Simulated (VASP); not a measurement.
TaS2 (v_hb.b): single point with PBEsol+D3(BJ)

Slab: TaS2 (v_hb.b), a slab with vacuum.

```
S Ta
1.0
     3.27423    0.00000    0.00000
    -1.63711    2.83557    0.00000
     0.00000    0.00000   24.68000
S Ta
2 1
Direct
  0.33333 0.66667 0.56097
  0.33333 0.66667 0.68753
  0.66667 0.33333 0.62415
```

```
Program                : VASP 6.6.1
Task                   : single point
Functional             : PBEsol
Dispersion             : D3(BJ)
Potentials or basis    : VASP PAW PBE potentials, release 64 (S, Ta_pv)
Cutoff                 : 400 eV
k mesh                 : 12 × 12 × 1
Occupations            : gaussian, width 0.04 eV
Spin                   : no spin polarisation
Dipole correction      : yes
Further INCAR settings : ALGO = Normal; EDIFF = 1e-06; NBANDS = 18; NELMDL = -8
```

```json
{
  "Largest force": "0.066 eV/Å",
  "Dispersion energy per atom": "-0.239 eV"
}
```

Forces on the atoms (eV/Å):
```
S    0.000  0.000 -0.066
S    0.000  0.000  0.006
Ta   0.000  0.000  0.061
```

Levels at points of the mesh, in eV from the Fermi level:
```tsv
k point	band 8	band 9	band 10	band 11	band 12	band 13	band 14	band 15
(0.00, 0.00, 0.00)	-2.34	-1.59	-1.15	-1.15	0.97	3.46	3.46	3.55
(0.50, 0.00, 0.00)	-3.85	-2.87	-1.58	-1.08	-0.27	3.92	4.29	4.59
```

It took 50 s on 1 thread of Intel(R) Xeon(R) 6975P-C (Granite Rapids), with other jobs on the host, peak memory 0.3 GiB.

Caveat: the PAW data sets were made with another functional, which shifts forces and pressure a little; spin-orbit coupling is left out, which moves the levels of the heavy elements.
